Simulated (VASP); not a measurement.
# Ti6H in VASP: relaxation of the atoms with PBE

Aim: the relaxation of the atoms of Ti6H with PBE.

Everything below comes from runs of VASP 6.6.1. Logs are shortened: lines on timing, memory, paths and dates and some standing lists are left out, and cuts for length are marked.

## 1. The cell of the first run

The cell holds a slab with vacuum, 7 atoms: a = 4.604 Å, b = 4.604 Å, c = 19.997 Å, α = 90.00°, β = 90.00°, γ = 120.00°.

## 2. Relaxation of the atoms, PBE

Input file INCAR:

```
SYSTEM = Ti6H
ALGO     = Normal         ! electronic algorithm
DIPOL    = 0.5 0.5 0.342
EDIFF    = 1E-7           ! SCF threshold, eV
EDIFFG   = -0.025         ! ionic threshold
ENCUT    = 520            ! plane-wave cutoff, eV
GGA      = PE             ! functional
IBRION   = 2              ! ionic algorithm
IDIPOL   = 3            
ISIF     = 2              ! what is computed and relaxed
ISMEAR   = 0              ! smearing method
LASPH    = .True.         ! aspherical terms in the spheres
LCHARG   = .False.        ! write CHGCAR
LDIPOL   = .True.       
LREAL    = .False.        ! projectors in reciprocal space
LWAVE    = .False.        ! write WAVECAR
NELM     = 80             ! most SCF steps
NSW      = 36             ! ionic steps
PREC     = Accurate       ! precision mode
SIGMA    = 0.1            ! smearing width, eV
```

Input file KPOINTS:

```
k-points
0
Gamma
  6 6 1
  0 0 0
```

Input file POSCAR:

```
Ti6H
1.0
    4.6037402192      0.0000000000      0.0000000000
   -2.3018701096      3.9869559822      0.0000000000
    0.0000000000      0.0000000000     19.9968207719
Ti H
6 1
Selective dynamics
Direct
    0.6666666667      0.3333333333      0.2000317973  F F F
    0.3333333333      0.6666666667      0.2470259945  F F F
    0.0000000000      0.0000000000      0.2940201916  F F F
    0.6666666667      0.3333333333      0.3353091140  F F F
    0.3333333333      0.6666666667      0.3717707007  F F F
    0.0000000000      0.0000000000      0.4249085827  F F F
    0.0000000000      0.0000000000      0.5209238454  F F T
```

Potentials or basis: VASP PAW PBE potentials, release 64 (Ti_sv, H).

The run is started by

```bash
cat potpaw_PBE.64/Ti_sv/POTCAR potpaw_PBE.64/H/POTCAR > POTCAR
mpirun -np 1 vasp_std > vasp.out
```

OUTCAR:

```text
SYSTEM = Ti6H
   EDIFF = 1E-7
   EDIFFG = -0.025
   ENCUT = 520
   GGA = PE
   IBRION = 2
   ISIF = 2
   ISMEAR = 0
   LASPH = .True.
   LREAL = .False.
   NELM = 80
   NSW = 36
   PREC = Accurate

 ion  position               nearest neighbor table
   1  0.667  0.333  0.200-   4 2.71   2 2.82   2 2.82   2 2.82
   2  0.333  0.667  0.247-   5 2.49   3 2.82   3 2.82   3 2.82   1 2.82   1 2.82   1 2.82
   3  0.000  0.000  0.294-   6 2.62   4 2.78   4 2.78   4 2.78   2 2.82   2 2.82   2 2.82
   4  0.667  0.333  0.335-   1 2.71   5 2.76   5 2.76   5 2.76   3 2.78   3 2.78   3 2.78
   5  0.333  0.667  0.372-   2 2.49   4 2.76   4 2.76   4 2.76   6 2.86   6 2.86   6 2.86
   6  0.000  0.000  0.425-   3 2.62   5 2.86   5 2.86   5 2.86
   7  0.000  0.000  0.521-

  LATTYP: Found a hexagonal cell.
 ALAT       =     4.6037402192
 C/A-ratio  =     4.3436032052

  Lattice vectors:

 A1 = (   4.6037402192,   0.0000000000,   0.0000000000)
 A2 = (  -2.3018701096,   3.9869559822,   0.0000000000)
 A3 = (   0.0000000000,   0.0000000000,  19.9968207719)

Analysis of symmetry for initial positions (statically):
=====================================================================
 Subroutine PRICEL returns:
 Original cell was already a primitive cell.

 Routine SETGRP: Setting up the symmetry group for a
 hexagonal supercell.

 Subroutine GETGRP returns: Found  6 space group operations
 (whereof  6 operations were pure point group operations)
 out of a pool of 24 trial point group operations.

The static configuration has the point symmetry C_3v.

Analysis of symmetry for dynamics (positions and initial velocities):
=====================================================================
 Subroutine PRICEL returns:
 Original cell was already a primitive cell.

 Routine SETGRP: Setting up the symmetry group for a
 hexagonal supercell.

 Subroutine GETGRP returns: Found  6 space group operations
 (whereof  6 operations were pure point group operations)
 out of a pool of 24 trial point group operations.

The dynamic configuration has the point symmetry C_3v.

Analysis of constrained symmetry for selective dynamics:
=====================================================================
 Subroutine PRICEL returns:
 Original cell was already a primitive cell.

 Routine SETGRP: Setting up the symmetry group for a
 hexagonal supercell.

[... 109 lines left out ...]
   EMIN   =  10.00;   EMAX   =-10.00  energy-range for DOS
   EFERMI =   0.00;   METHOD = LEGACY
   ISMEAR =     0;   SIGMA  =   0.10  broadening in eV -4-tet -1-fermi 0-gaus
   EFERMI_NEDOS =   21; number of points for ismear=-14 and -15
   IALGO  =     38    algorithm
   IMIX   =      4    mixing-type and parameters
     AMIX     =   0.40;   BMIX     =  1.00
     AMIX_MAG =   1.60;   BMIX_MAG =  1.00
  volume/ion in A,a.u.               =      52.43       353.84
  Fermi-wavevector in a.u.,A,eV,Ry     =   0.955604  1.805830 12.424560  0.913179
  Thomas-Fermi vector in A             =   2.084457
   LORBIT       =      0    0 simple, 1 ext, 2 COOP (PROOUT), +10 PAW based schemes
   GGA     = PE    functional components
   LHFCALC =     F    Hartree Fock is set to
   AEXX    =    0.0000 exact exchange contribution
   IVDW    =     0    specifies the selected vdW correction
   LEPSILON=     F    determine dielectric tensor
   LRPA    =     F    only Hartree local field effects (RPA)
 conjugate gradient relaxation of ions
 non-spin polarized calculation
 Gauss-broadening in eV      SIGMA  =   0.10
  energy-cutoff  :      520.00
  volume of cell :      367.04
 maximum number of plane-waves:      9981
 NGX is ok and might be reduce to    36

 dipolmoment           0.000000      0.000000     -0.066330 electrons x Angstroem

--------------------------------------- Ionic step        1  -------------------------------------------

 number of electron      72.9999981 magnetization

 Free energy of the ion-electron system (eV)
  ---------------------------------------------------
  ext. energy  EPLUGINS =         0.00000000
  ---------------------------------------------------
  free energy    TOTEN  =       -44.62452139 eV

  energy without entropy =      -44.52611199  energy(sigma->0) =      -44.57531669

------------------------ aborting loop because EDIFF is reached ----------------------------------------

  FORCE on cell =-STRESS in cart. coord.  units (eV):
  Direction    XX          YY          ZZ          XY          YZ          ZX
  --------------------------------------------------------------------------------------
  -------------------------------------------------------------------------------------
  Total       -2.6034065     -2.6034065     -2.8188096      0.0000000      0.0000000     -0.0000000
  in kB      -11.3642128    -11.3642128    -12.3044761      0.0000000      0.0000000     -0.0000000
  external PRESSURE =     -11.6776339 kB  Pullay stress =       0.0000000 kB
[... 110 lines left out ...]
--------------------------------------- Ionic step        4  -------------------------------------------

 number of electron      72.9999982 magnetization

 dipolmoment           0.000000      0.000000      0.259827 electrons x Angstroem

 Free energy of the ion-electron system (eV)
  ---------------------------------------------------
  ext. energy  EPLUGINS =         0.00000000
  ---------------------------------------------------
  free energy    TOTEN  =       -44.75994899 eV

  energy without entropy =      -44.66227673  energy(sigma->0) =      -44.71111286

 E-fermi :  -0.9359     XC(G=0):  -4.4253

 val. band max:       -0.9546979458   @ k =   0.1667   0.0000   0.0000
 cond. band min:      -0.9332021703   @ k =   0.3333   0.0000   0.0000
 fundamental gap:      0.0214957755
 Fermi energy:        -0.9359465357

 k-point     1 :       0.0000    0.0000    0.0000
  band No.  band energies     occupation
      1     -58.0211      2.00000
      2     -57.8127      2.00000
      3     -57.4467      2.00000
      4     -57.3279      2.00000
      5     -57.2308      2.00000
      6     -57.1375      2.00000
[... 311 lines left out ...]
     42      -0.3753      0.00000
     43      -0.1531      0.00000

------------------------ aborting loop because EDIFF is reached ----------------------------------------

 vacuum level on the upper side and lower side of the slab       (xc-potential included)         1.244        -1.349

  FORCE on cell =-STRESS in cart. coord.  units (eV):
  Direction    XX          YY          ZZ          XY          YZ          ZX
  --------------------------------------------------------------------------------------
  -------------------------------------------------------------------------------------
  Total       -2.5642496     -2.5642496     -0.4189200      0.0000000      0.0000000      0.0000000
  in kB      -11.1932878    -11.1932878     -1.8286412      0.0000000      0.0000000      0.0000000
  external PRESSURE =      -8.0717389 kB  Pullay stress =       0.0000000 kB
[... 22 lines left out ...]
  FREE ENERGIE OF THE ION-ELECTRON SYSTEM (eV)
  ---------------------------------------------------
  free  energy   TOTEN  =       -44.7599489896 eV

  energy  without entropy=      -44.6622767308  energy(sigma->0) =      -44.71111286

 reached required accuracy - stopping structural energy minimisation

 vacuum level on the upper side and lower side of the slab         5.089         2.434
```

CONTCAR:

```text
Ti6H
   1.00000000000000
     4.6037402191999997    0.0000000000000000    0.0000000000000000
    -2.3018701095999998    3.9869559822000000    0.0000000000000000
     0.0000000000000000    0.0000000000000000   19.9968207719000013
  Ti              H
     6     1
Selective dynamics
Direct
     0.6666666667000030    0.3333333332999970    0.2000317972999994   F   F   F
     0.3333333332999970    0.6666666667000030    0.2470259944999995   F   F   F
     0.0000000000000000    0.0000000000000000    0.2940201915999978   F   F   F
     0.6666666667000030    0.3333333332999970    0.3353091139999975   F   F   F
     0.3333333332999970    0.6666666667000030    0.3717707006999973   F   F   F
     0.0000000000000000    0.0000000000000000    0.4249085826999988   F   F   F
     0.0000000000000000    0.0000000000000000    0.5114408905806888   F   F   T

  0.00000000E+00  0.00000000E+00  0.00000000E+00
  0.00000000E+00  0.00000000E+00  0.00000000E+00
  0.00000000E+00  0.00000000E+00  0.00000000E+00
  0.00000000E+00  0.00000000E+00  0.00000000E+00
  0.00000000E+00  0.00000000E+00  0.00000000E+00
  0.00000000E+00  0.00000000E+00  0.00000000E+00
  0.00000000E+00  0.00000000E+00  0.00000000E+00
```

It took 9.4 min on 1 thread of Intel Xeon 6975P-C (Granite Rapids), shared host; peak memory 0.51 GiB.

What came out:

- Free energy: -44.7599 eV
- Energy gained by relaxing: 19.3 meV/atom
- Ionic steps: 4
- Band gap on the k mesh: zero (an odd number of electrons rules out a gap without spin polarisation)

The path:
```csv
step,energy change (eV),largest force on free atoms (eV/Å),pressure (GPa)
1,0.0000,1.2552,-1.17
2,-0.0674,0.9588,-1.07
3,-0.1353,0.0510,-0.79
4,-0.1354,0.0138,-0.81
```

Final structure:
```
CELL_PARAMETERS angstrom
4.60374 0.00000 0.00000
-2.30187 3.98696 0.00000
0.00000 0.00000 19.99682
ATOMIC_POSITIONS crystal
Ti 0.66667 0.33333 0.20003
Ti 0.33333 0.66667 0.24703
Ti 0.00000 0.00000 0.29402
Ti 0.66667 0.33333 0.33531
Ti 0.33333 0.66667 0.37177
Ti 0.00000 0.00000 0.42491
H 0.00000 0.00000 0.51144
```

The gap in the log of VASP goes by the Fermi energy; the results here count the filled bands.